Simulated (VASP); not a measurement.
A run of VASP 6.6.1 is set up as follows.

The input INCAR:

```
SYSTEM = HfN
ALGO = Normal
EDIFF = 1E-7
ENCUT = 520
ISIF = 2
ISMEAR = 0
LASPH = .TRUE.
LCHARG = .TRUE.
LELF = .TRUE.
LREAL = .FALSE.
LVHAR = .TRUE.
LWAVE = .FALSE.
NBANDS = 14
NELM = 80
PREC = Accurate
SIGMA = 0.15
```

The input KPOINTS:

```
k-points
0
G
  16 16 16
  0 0 0
```

File POSCAR:

```
HfN
1.0
    0.0000000000      2.4548220000      2.4548220000
    2.4548220000      0.0000000000      2.4548220000
    2.4548220000      2.4548220000      0.0000000000
Hf N
1 1
Direct
    0.0000000000      0.0000000000      0.0000000000
    0.6706232811      0.7764589063      0.7764589063
```

Potentials or basis: VASP PAW LDA potentials, release 64 (Hf_pv, N).

Command:

```bash
$ cat potpaw_LDA.64/Hf_pv/POTCAR potpaw_LDA.64/N/POTCAR > POTCAR
$ mpirun -np 1 vasp_std > vasp.out
```

(1) What does it give for the largest force?

(2) Estimate the pressure.

(3) Estimate the band gap on the k mesh.

Results:

(1) 3.792 eV/Å.

(2) -3.4 GPa.

(3) zero (an odd number of electrons rules out a gap without spin polarisation).

Caveat: the cell differs from its parent crystal (all N atoms moved +0.225 Å, as atom 2 towards its neighbour atom 1 (Hf) at 2.126 Å); the cell stands under tension; spin-orbit coupling is left out, which moves the levels of the heavy elements; an odd number of electrons without spin polarisation forces a metal; a magnetic or distorted state may lie lower.

Run time: the LDA single point behind this (2 atoms in its input) took 2.5 min (wall time) on one MPI rank of Intel Xeon Platinum 8259CL (Skylake/Cascade Lake). The host was shared with other jobs, which can slow a run.
